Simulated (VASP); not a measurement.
# W12C: single point with PBE

W12C, a slab with vacuum:

```
W C
1.0
     5.51433    0.00000    0.00000
    -1.83811    5.19896    0.00000
     0.00000    0.00000   19.85622
W C
12 1
Direct
  0.25000 0.25000 0.20145
  0.25000 0.75000 0.20145
  0.75000 0.25000 0.20145
  0.75000 0.75000 0.20145
  0.00000 0.00000 0.31114
  0.00000 0.50000 0.31114
  0.50000 0.00000 0.31114
  0.50000 0.50000 0.31114
  0.25000 0.25000 0.42084
  0.25000 0.75000 0.42084
  0.75000 0.25000 0.42084
  0.75000 0.75000 0.42084
  0.33333 0.50000 0.48866
```

* Program: VASP 6.6.1
* Task: single point
* Functional: PBE
* Potentials or basis: VASP PAW PBE potentials, release 64 (W_sv, C)
* Cutoff: 520 eV
* k mesh: 5 × 5 × 1
* Occupations: gaussian, width 0.1 eV
* Spin: no spin polarisation

The largest force is 2.201 eV/Å. The band gap on the k mesh is zero (bands 86 and 87 overlap by 1.38 eV).

Forces in eV/Å, atoms in the order of the input:
```
W    0.046 -0.091 -0.013
W   -0.057  0.005 -0.172
W   -0.031 -0.040 -0.069
W    0.061  0.260  0.108
W   -0.214 -0.519 -0.815
W   -0.082 -0.215 -0.238
W    0.103  0.196 -0.176
W    0.098  0.191 -0.520
W   -0.303 -1.420 -0.027
W    0.169 -0.047  1.595
W   -0.271 -0.132 -0.289
W   -0.022 -0.328  0.512
C    0.502  2.140  0.103
```

Levels at points of the mesh, in eV from the Fermi level:
| k point | band 84 | band 85 | band 86 | band 87 | band 88 | band 89 |
| --- | --- | --- | --- | --- | --- | --- |
| (0.00, 0.00, 0.00) | 0.31 | 0.73 | 0.93 | 1.10 | 1.37 | 1.47 |

Wall time 24 min on 1 thread of Intel(R) Xeon(R) 6975P-C (Granite Rapids), with other jobs on the host, peak memory 0.85 GiB.

Caveat: spin-orbit coupling is left out, which moves the levels of the heavy elements.
